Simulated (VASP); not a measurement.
# Cd (P-1) in VASP: single point with r2SCANh

Aim: the single point of Cd with r2SCANh.

All numbers are computed with VASP 6.6.1; they aren't measurements. Logs are shortened: lines on timing, memory, paths and dates and some standing lists are left out, and cuts for length are marked.

### 1 The cell of the first run

The typed cell holds 1 atom: a = 3.121 Å, b = 3.056 Å, c = 2.973 Å, α = 64.29°, β = 63.87°, γ = 64.69°.

### 2 Single point, r2SCANh, non-collinear spin, zero start, spin-orbit coupling (the cell strained at random)

Contents of POSCAR:

```
Cd
1.0
    1.6837500000      0.9710730000      2.4423490000
   -1.6213400000      0.9612020000      2.4051170000
    0.0226560000     -1.7938930000      2.3712800000
Cd
1
Direct
    0.0056600000     -0.0002470000     -0.0033360000
```

Contents of INCAR.step1:

```
SYSTEM = Cd
PREC = Accurate
ENCUT = 520
EDIFF = 1E-5
ISMEAR = 1
SIGMA = 0.1
LREAL = .FALSE.
LASPH = .TRUE.
NELM = 150
ALGO = Normal
ISIF = 2
LWAVE = .TRUE.
MAGMOM = 0 0 0
LORBIT = 11
LSORBIT = .TRUE.
GGA_COMPAT = .FALSE.
LORBMOM = .TRUE.
GGA = PE
NBANDS = 23
KPAR = 4
```

Contents of INCAR.step2:

```
SYSTEM = Cd
PREC = Accurate
ENCUT = 520
EDIFF = 1E-6
ISMEAR = 1
SIGMA = 0.1
LREAL = .FALSE.
LASPH = .TRUE.
NELM = 150
ALGO = Normal
ISIF = 2
LWAVE = .FALSE.
LCHARG = .TRUE.
MAGMOM = 0 0 0
LORBIT = 11
LSORBIT = .TRUE.
GGA_COMPAT = .FALSE.
LORBMOM = .TRUE.
METAGGA = R2SCAN
LHFCALC = .TRUE.
AEXX = 0.1
LMIXTAU = .TRUE.
PRECFOCK = Normal
LVHAR = .TRUE.
ISTART = 1
NBANDS = 23
KPAR = 4
```

Contents of KPOINTS:

```
regular mesh
0
G
  5 5 5
  0 0 0
```

Potentials or basis: VASP PAW PBE potentials, release 64 (Cd).

Started as:

```sh
$ cat potpaw_PBE.64/Cd/POTCAR > POTCAR
$ cp INCAR.step1 INCAR
$ mpirun -np 4 vasp_ncl > vasp.out
$ cp INCAR.step2 INCAR
$ mpirun -np 4 vasp_ncl > vasp.out
```

OUTCAR:

```text
SYSTEM = Cd
   PREC = Accurate
   ENCUT = 520
   EDIFF = 1E-6
   ISMEAR = 1
   LREAL = .FALSE.
   LASPH = .TRUE.
   NELM = 150
   ISIF = 2
   LORBIT = 11
   LSORBIT = .TRUE.
   METAGGA = R2SCAN
   LHFCALC = .TRUE.
   AEXX = 0.1
   PRECFOCK = Normal
   ISTART = 1

 ion  position               nearest neighbor table
   1  0.006  1.000  0.997-

  LATTYP: Found a triclinic cell.
 ALAT       =     2.9734717467
 B/A-ratio  =     1.0790387623
 C/A-ratio  =     1.0497454338
 COS(alpha) =     0.0010023153
 COS(beta)  =     0.4404138228
 COS(gamma) =     0.5135399458

  Lattice vectors:

 A1 = (   0.0226560000,  -1.7938930000,   2.3712800000)
 A2 = (   1.6439960000,  -2.7550950000,  -0.0338370000)
 A3 = (   1.6837500000,   0.9710730000,   2.4423490000)

Analysis of symmetry for initial positions (statically):
=====================================================================
 Subroutine PRICEL returns:
 Original cell was already a primitive cell.

 Routine SETGRP: Setting up the symmetry group for a
 triclinic supercell.

 Subroutine GETGRP returns: Found  2 space group operations
 (whereof  1 operations were pure point group operations)
 out of a pool of  2 trial point group operations.

The static configuration has the point symmetry C_1 .
 The point group associated with its full space group is S_2 .

Analysis of symmetry for dynamics (positions and initial velocities):
=====================================================================
 Subroutine PRICEL returns:
 Original cell was already a primitive cell.

 Routine SETGRP: Setting up the symmetry group for a
 triclinic supercell.

 Subroutine GETGRP returns: Found  2 space group operations
 (whereof  1 operations were pure point group operations)
 out of a pool of  2 trial point group operations.

The dynamic configuration has the point symmetry C_1 .
 The point group associated with its full space group is S_2 .

Analysis of structural, dynamic, and magnetic symmetry:
=====================================================================
 Subroutine PRICEL returns:
 Original cell was already a primitive cell.

 Routine SETGRP: Setting up the symmetry group for a
 triclinic supercell.

 Subroutine GETGRP returns: Found  2 space group operations
 (whereof  1 operations were pure point group operations)
 out of a pool of  2 trial point group operations.

[... 162 lines left out ...]
 fundamental gap:      0.3485560788
 Fermi energy:         2.5143004486

 k-point     1 :       0.0000    0.0000    0.0000
  band No.  band energies     occupation
      1      -8.0200      1.00000
      2      -8.0200      1.00000
      3      -7.9888      1.00000
      4      -7.9888      1.00000
      5      -7.3264      1.00000
      6      -7.3264      1.00000
[... 613 lines left out ...]
     22      20.4332      0.00000
     23      24.4249      0.00000

 [... further k-points ...]

------------------------ aborting loop because EDIFF is reached ----------------------------------------

  FORCE on cell =-STRESS in cart. coord.  units (eV):
  Direction    XX          YY          ZZ          XY          YZ          ZX
  --------------------------------------------------------------------------------------
  -------------------------------------------------------------------------------------
  Total        0.0123216     -0.1331320      0.3294133      0.1377185     -0.0666320     -0.0479619
  in kB        0.8998298     -9.7224297     24.0565507     10.0573763     -4.8660350     -3.5025866
  external PRESSURE =       5.0779836 kB  Pullay stress =       0.0000000 kB

 VOLUME and BASIS-vectors are now :
 -----------------------------------------------------------------------------
  energy-cutoff  :      520.00
  volume of cell :       21.94
      direct lattice vectors                 reciprocal lattice vectors
     1.683750000  0.971073000  2.442349000     0.300550575  0.177725881  0.131579543
    -1.621340000  0.961202000  2.405117000    -0.304661829  0.179465580  0.138678041
     0.022656000 -1.793893000  2.371280000    -0.000549092 -0.365078921  0.145533180

 POSITION                                       TOTAL-FORCE (eV/Angst)
 -----------------------------------------------------------------------------------
     -1.58883     -0.82145      4.78172        -0.000000      0.000000      0.000000
 -----------------------------------------------------------------------------------
    total drift:                                0.000011      0.000017      0.000012

  FREE ENERGIE OF THE ION-ELECTRON SYSTEM (eV)
  ---------------------------------------------------
  free  energy   TOTEN  =       -18.2511469063 eV

  energy  without entropy=      -18.2513462662  energy(sigma->0) =      -18.25121336

 orbital moment (x)

 # of ion     p       d       tot
 ----------------------------------------
  1        -0.000  -0.000  -0.000
 ----------------------------------------
           -0.000  -0.000  -0.000

 orbital moment (y)

 # of ion     p       d       tot
 ----------------------------------------
  1         0.000   0.000   0.000
 ----------------------------------------
            0.000   0.000   0.000

 orbital moment (z)

 # of ion     p       d       tot
 ----------------------------------------
  1         0.000  -0.000  -0.000
 ----------------------------------------
            0.000  -0.000  -0.000

 Spin-Orbit-Coupling matrix elements

 Ion:    1  E_soc:     -0.0553078
 l=   1
     0.0000000    -0.0023754    -0.0020868
    -0.0023754     0.0000000    -0.0023286
    -0.0020868    -0.0023286     0.0000000
 l=   2
     0.0000000    -0.0013970     0.0000000    -0.0013853    -0.0055121
    -0.0013970     0.0000000    -0.0042071    -0.0014077    -0.0013939
     0.0000000    -0.0042071     0.0000000    -0.0041778     0.0000000
    -0.0013853    -0.0014077    -0.0041778     0.0000000    -0.0013820
    -0.0055121    -0.0013939     0.0000000    -0.0013820     0.0000000
 l=   3
     0.0000000     0.0000000     0.0000000     0.0000000     0.0000000     0.0000000     0.0000000
     0.0000000     0.0000000     0.0000000     0.0000000     0.0000000     0.0000000     0.0000000
     0.0000000     0.0000000     0.0000000     0.0000000     0.0000000     0.0000000     0.0000000
     0.0000000     0.0000000     0.0000000     0.0000000     0.0000000     0.0000000     0.0000000
     0.0000000     0.0000000     0.0000000     0.0000000     0.0000000     0.0000000     0.0000000
     0.0000000     0.0000000     0.0000000     0.0000000     0.0000000     0.0000000     0.0000000
     0.0000000     0.0000000     0.0000000     0.0000000     0.0000000     0.0000000     0.0000000

 total charge

# of ion       s       p       d       tot
------------------------------------------
    1        0.531   0.289   9.513  10.333

 magnetization (x)

# of ion       s       p       d       tot
------------------------------------------
    1       -0.000  -0.000  -0.000  -0.000

 magnetization (y)

# of ion       s       p       d       tot
------------------------------------------
    1       -0.000  -0.000  -0.000  -0.000

 magnetization (z)

# of ion       s       p       d       tot
------------------------------------------
    1        0.000   0.000   0.000   0.000
```

OSZICAR.step1:

```text
N       E                     dE             d eps       ncg     rms          rms(c)
DAV:   1     0.939416402678E+02    0.93942E+02   -0.64340E+03  2994   0.105E+03
DAV:   2     0.164879408903E+01   -0.92293E+02   -0.87243E+02  3269   0.294E+02
DAV:   3    -0.774667149278E+00   -0.24235E+01   -0.24189E+01  3427   0.531E+01
DAV:   4    -0.779224080447E+00   -0.45569E-02   -0.45568E-02  3339   0.231E+00
DAV:   5    -0.779238372771E+00   -0.14292E-04   -0.14293E-04  3530   0.120E-01    0.334E+00
DAV:   6    -0.735756181799E+00    0.43482E-01   -0.85687E-02  3479   0.456E+00    0.263E+00
DAV:   7    -0.733588281255E+00    0.21679E-02   -0.99173E-03  3444   0.120E+00    0.125E+00
DAV:   8    -0.733749964768E+00   -0.16168E-03   -0.14576E-03  3088   0.544E-01    0.240E-01
DAV:   9    -0.733772077874E+00   -0.22113E-04   -0.49310E-06  2742   0.282E-02    0.437E-02
DAV:  10    -0.733796117474E+00   -0.24040E-04   -0.16375E-05  2561   0.430E-02    0.153E-02
DAV:  11    -0.733797017457E+00   -0.89998E-06   -0.21272E-06  1575   0.236E-02
   1 F= -.73379702E+00 E0= -.73365653E+00  d E =-.421475E-03  mag=     0.0000    -0.0000    -0.0000
```

Run time: 27 min. Hardware: 4 MPI ranks of Intel Xeon Platinum 8259CL at 2.50GHz (Skylake/Cascade Lake), shared host; peak memory 0.26 GiB.

What came out:

```yaml
Free_energy: -18.2511 eV
Pressure: 0.5 GPa
Net_moment: 0.00 μB per cell
Valence_electrons_inside_the_program's_atomic_spheres: Cd 10.33
```

Stress tensor (GPa, compression positive):
```
 0.09  1.01 -0.35
 1.01 -0.97 -0.49
-0.35 -0.49  2.41
```

Moments on the atoms (μB; x, y, z):
```
Cd  0.00 0.00 0.00
```

Caveat: the k points lie up to 0.49 Å⁻¹ apart; the cell differs from its parent crystal (the cell strained at random); the PAW data sets were made with another functional, which shifts forces and pressure a little.
